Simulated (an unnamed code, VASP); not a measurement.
Si2N: VASP beside the unnamed code

Contents of INCAR:

```
SYSTEM = Si2N
PREC = Accurate ; ENCUT = 600
EDIFF = 1E-7 ; ISMEAR = 0
SIGMA = 0.2 ; LREAL = .False.
LASPH = .True. ; NELM = 120
ALGO = Normal ; ISIF = 3
LWAVE = .False. ; LCHARG = .False.
GGA = PE ; IBRION = 2
NSW = 36 ; EDIFFG = -0.08
GGA_COMPAT = .False. ; NELMIN = 4
```

Contents of KPOINTS:

```
regular mesh
0
Gamma
  6 6 6
  0 0 0
```

Contents of POSCAR:

```
Si2N
1.0
    0.0000000000      2.7774428700      2.7774428700
    2.7774428700      0.0000000000      2.7774428700
    2.7774428700      2.7774428700      0.0000000000
Si N
2 1
Direct
    0.2500000000      0.2500000000      0.2500000000
    0.7500000000      0.7500000000      0.7500000000
    0.0000000000      0.0000000000      0.0000000000
```

Input for the unnamed code:

```yaml
crystal:
  lattice:
    - [0.0, 2.77744287, 2.77744287]
    - [2.77744287, 0.0, 2.77744287]
    - [2.77744287, 2.77744287, 0.0]
  atoms:
    - { symbol: Si, position: [0.25, 0.25, 0.25] }
    - { symbol: Si, position: [0.75, 0.75, 0.75] }
    - { symbol: "N", position: [0.0, 0.0, 0.0] }
basis:
  ecutwfc: 420
kpoints:
  mp_grid: { grid: [6, 6, 6] }
hamiltonian:
  xc: pbe
scf:
  occupations: { method: gaussian, width: 0.2 }
  lower_state_search: "off"
output:
  forces: true
  stress: true
  eigenvalues: true
relax:
  adjacent_minimum: "off"
  f_tol: 0.08
  max_steps: 16
  cell: { stress_tol: 0.8 }
```

Alike in both runs: task relaxation of cell and atoms; functional PBE; k mesh 6 × 6 × 6; occupations gaussian, width 0.2 eV; no spin polarisation.

|  | VASP | unnamed code |
| --- | --- | --- |
| version | VASP 6.6.1 | unnamed code |
| potentials or method | VASP PAW PBE potentials, release 64 (Si, N) | scalar-relativistic, plane waves, PAW |
| plane-wave cutoff (eV) | 600 | 420 |
| valence electrons in the cell | 13 | 13 |

|  | VASP | unnamed code | unnamed code less VASP |
| --- | --- | --- | --- |
| gap on the k mesh at the Fermi level, each at its own relaxed structure (eV) | none | none | - |
| relaxed volume (Å³/atom) | 13.00 | 13.03 | +0.032 |
| relaxed length of the cell vector where the two differ most in proportion (Å) | 3.807 | 3.810 | +0.0031 |

A gap of «none» marks a metal or a gap that the smearing closes.

Cost of the runs:

- unnamed code: 1.5 s of wall time on 1 thread of an AMD EPYC 9R45 (Zen 5), started by `dft run input.yaml --threads 1 --pin off --max-ram 2560MiB --backend cpu --events-out ev --progress --plain --runs-dir out`.

Each time is that of a single run on a shared host, so it is rough. The unnamed code's time covers its whole relaxation, of 4 steps. The unnamed code was a development build. These times show the scale of the cost.
